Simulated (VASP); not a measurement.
Wanted: the native input for a VASP 6.6.1 run.

- Task: single point
- Functional: PBEsol
- Potentials or basis: VASP PAW PBE potentials, release 64 (Ba_sv, Sr_sv, Ti_sv, O)
- Cutoff: 520 eV
- k mesh: 4 × 4 × 4
- Occupations: gaussian, width 0.1 eV
- Spin: no spin polarisation
- Dipole correction: no
- Further INCAR settings: LREAL = Auto; ALGO = Normal; EDIFF = 1e-06; NBANDS = 96

The structure of BaSrTi2O6 lies in POSCAR:

```
BaSrTi2O6
1.0
   -3.9556400000      3.9556400000      3.9556400000
    3.9556400000     -3.9556400000      3.9556400000
    3.9556400000      3.9556400000     -3.9556400000
Ba Sr Ti O
2 2 4 12
Direct
    0.5000000000      0.5000000000      0.5000000000
    0.0000000000      0.0000000000      0.5000000000
    0.0000000000      0.5000000000      0.0000000000
    0.5000000000      0.0000000000      0.0000000000
    0.0000000000      0.0000000000      0.0000000000
    0.5000000000      0.5000000000      0.0000000000
    0.5000000000      0.0000000000      0.5000000000
    0.0000000000      0.5000000000      0.5000000000
    0.0000000000      0.2500000000      0.2500000000
    0.5000000000      0.7500000000      0.2500000000
    0.5000000000      0.2500000000      0.7500000000
    0.0000000000      0.7500000000      0.7500000000
    0.2500000000      0.0000000000      0.2500000000
    0.7500000000      0.5000000000      0.2500000000
    0.7500000000      0.0000000000      0.7500000000
    0.2500000000      0.5000000000      0.7500000000
    0.2500000000      0.2500000000      0.0000000000
    0.7500000000      0.7500000000      0.0000000000
    0.7500000000      0.2500000000      0.5000000000
    0.2500000000      0.7500000000      0.5000000000
```

These files were run (other wordings do the same):

INCAR

```
PREC = Accurate ; ENCUT = 520
EDIFF = 1E-6 ; ISMEAR = 0
SIGMA = 0.1 ; LREAL = Auto
LASPH = T ; NELM = 80
ALGO = Normal ; ISIF = 2
LWAVE = F ; LCHARG = F
GGA = PS ; NBANDS = 96
```

KPOINTS

```
regular mesh
0
Gamma
  4 4 4
```

Potentials or basis: VASP PAW PBE potentials, release 64 (Ba_sv, Sr_sv, Ti_sv, O).

The run is started by

```console
$ cat potpaw_PBE.64/Ba_sv/POTCAR potpaw_PBE.64/Sr_sv/POTCAR potpaw_PBE.64/Ti_sv/POTCAR potpaw_PBE.64/O/POTCAR > POTCAR
$ mpirun -np 1 vasp_std > vasp.out
```

Results of the run:

```yaml
Pressure: -2.0 GPa
Largest_force: 0.380 eV/Å
Band_gap_on_the_k_mesh: 1.75 eV
```

Caveat: the PAW data sets were made with another functional, which shifts forces and pressure a little; spin-orbit coupling is left out, which moves the levels of the heavy elements.

It took 17 min on 1 thread of Intel(R) Xeon(R) Platinum 8488C (Sapphire Rapids), on a shared host, peak memory 0.5 GiB.
